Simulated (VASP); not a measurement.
## Sn: single point with PBE

System: Sn, a slab with vacuum.

```
Sn
1.0
     4.70646    0.00000    0.00000
    -2.35323    4.07592    0.00000
     0.00000    0.00000   24.64630
Sn
6
Direct
  0.00000 0.00000 0.32254
  0.33333 0.66667 0.36081
  0.33333 0.66667 0.48075
  0.66667 0.33333 0.51925
  0.66667 0.33333 0.63919
  0.00000 0.00000 0.67746
```

- Program: VASP 6.6.1
- Task: single point
- Functional: PBE
- Potentials or basis: VASP PAW PBE potentials, release 64 (Sn_d)
- Cutoff: 520 eV
- k mesh: 6 × 6 × 1
- Occupations: fermi-dirac, width 0.02 eV
- Spin: no spin polarisation

- Band gap on the k mesh: zero (bands 42 and 43 overlap by 0.03 eV)

Forces in eV/Å, atoms in the order of the input:
```
Sn   0.000  0.000  0.001
Sn   0.000  0.000 -0.002
Sn   0.000  0.000 -0.002
Sn   0.000  0.000  0.002
Sn   0.000  0.000  0.002
Sn   0.000  0.000 -0.001
```

Levels at points of the mesh, in eV from the Fermi level:
```tsv
k point	band 38	band 39	band 40	band 41	band 42	band 43	band 44	band 45	band 46	band 47
(0.00, 0.00, 0.00)	-0.67	-0.29	-0.29	0.05	0.05	0.06	0.32	0.77	1.01	2.68
(0.50, 0.00, 0.00)	-1.98	-1.87	-1.44	-1.07	-0.78	0.07	1.17	1.39	1.45	1.89
```

Wall time 3.6 min on 1 thread of AMD EPYC 9R45 96-Core Processor (Zen 5), on a shared host, peak memory 0.55 GiB.

Caveat: there is no dipole correction, which matters where the two faces differ; spin-orbit coupling is left out, which moves the levels of the heavy elements.
